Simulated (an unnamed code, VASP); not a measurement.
# ScCuO2 in VASP and in the unnamed code

POSCAR

```
ScCuO2
1.0
    3.2472010000      0.0000000000      0.0000000000
   -1.6236005000      2.8121585600      0.0000000000
    0.0000000000      0.0000000000     11.4360000000
Cu Sc O
2 2 4
Direct
    0.3333333300      0.6666666700      0.2500000000
    0.6666666700      0.3333333300      0.7500000000
    0.0000000000      0.0000000000      0.0000000000
    0.0000000000      0.0000000000      0.5000000000
    0.3333333300      0.6666666700      0.0900000000
    0.6666666700      0.3333333300      0.5900000000
    0.3333333300      0.6666666700      0.4100000000
    0.6666666700      0.3333333300      0.9100000000
```

Contents of INCAR.step1:

```
SYSTEM = ScCuO2
  ALGO = Normal
  EDIFF = 1E-4
  ENCUT = 520
  GGA = PE
  ISMEAR = -1
  ISPIN = 2
  LASPH = .TRUE.
  LCHARG = .FALSE.
  LMAXMIX = 4
  LREAL = .FALSE.
  LWAVE = .TRUE.
  MAGMOM = 1 1 0 0 0 0 0 0
  NBANDS = 48
  NELM = 150
  PREC = Accurate
  SIGMA = 0.1
```

File INCAR.step2:

```
SYSTEM = ScCuO2
  ALGO = Normal
  EDIFF = 1E-6
  ENCUT = 520
  ISIF = 2
  ISMEAR = -1
  ISPIN = 2
  ISTART = 1
  LASPH = .TRUE.
  LCHARG = .FALSE.
  LMAXMIX = 4
  LMIXTAU = .TRUE.
  LORBIT = 11
  LREAL = .FALSE.
  LWAVE = .FALSE.
  MAGMOM = 1 1 0 0 0 0 0 0
  METAGGA = R2SCAN
  NBANDS = 48
  NELM = 150
  PREC = Accurate
  SIGMA = 0.1
```

KPOINTS

```
k-points
0
G
  6 6 2
  0 0 0
```

Input for the unnamed code:

```yaml
crystal:
  lattice:
    - [3.247201, 0.0, 0.0]
    - [-1.6236005, 2.81215856, 0.0]
    - [0.0, 0.0, 11.436]
  atoms:
    - { symbol: Cu, position: [0.33333333, 0.66666667, 0.25], spin: 1.0 }
    - { symbol: Cu, position: [0.66666667, 0.33333333, 0.75], spin: 1.0 }
    - { symbol: Sc, position: [0.0, 0.0, 0.0] }
    - { symbol: Sc, position: [0.0, 0.0, 0.5] }
    - { symbol: O, position: [0.33333333, 0.66666667, 0.09] }
    - { symbol: O, position: [0.66666667, 0.33333333, 0.59] }
    - { symbol: O, position: [0.33333333, 0.66666667, 0.41] }
    - { symbol: O, position: [0.66666667, 0.33333333, 0.91] }
magnetization:
  spin_polarized: true
hamiltonian:
  xc: r2scan
  pseudopotentials: { kind: paw }
basis:
  ecutwfc: 500
kpoints:
  mp_grid: { grid: [6, 6, 2] }
scf:
  occupations: { method: fermi_dirac, width: 0.1 }
  lower_state_search: "off"
output:
  forces: true
  stress: true
```

Alike in both runs: task single point; functional r2SCAN; k mesh 6 × 6 × 2; occupations fermi-dirac, width 0.1 eV; collinear spin.

|  | VASP | unnamed code |
| --- | --- | --- |
| version | VASP 6.6.1 | unnamed code |
| potentials or method | VASP PAW PBE potentials, release 64 (Cu, Sc_sv, O) | PAW, plane waves, scalar-relativistic |
| plane-wave cutoff (eV) | 520 | 500 |
| valence electrons in the cell | 68 | 84 |

VASP gave:

- pressure (GPa): -2.6
- traceless stress, the component that is largest in VASP (GPa): 0.35
- rms of the force components (eV/Å): 0.088
- net moment per atom (μB): 0.00

**Question.** Estimate the unnamed code's values.

**Answer.** Pressure (GPa): -3.9; traceless stress, the component that is largest in VASP (GPa): -0.26; rms of the force components (eV/Å): 0.080; net moment per atom (μB): 0.00.

VASP's potentials were made for PBE, not for r2SCAN. Atom by atom the forces differ by 0.007 eV/Å (rms over components). With one functional, cell and mesh, what is left measures potentials, basis and numerics. VASP's potentials hold 68 valence electrons a cell and the unnamed code's 84, so a difference there can come from the potentials and not from the codes. The unnamed code's warnings: seeded moment not kept, stability check not made.
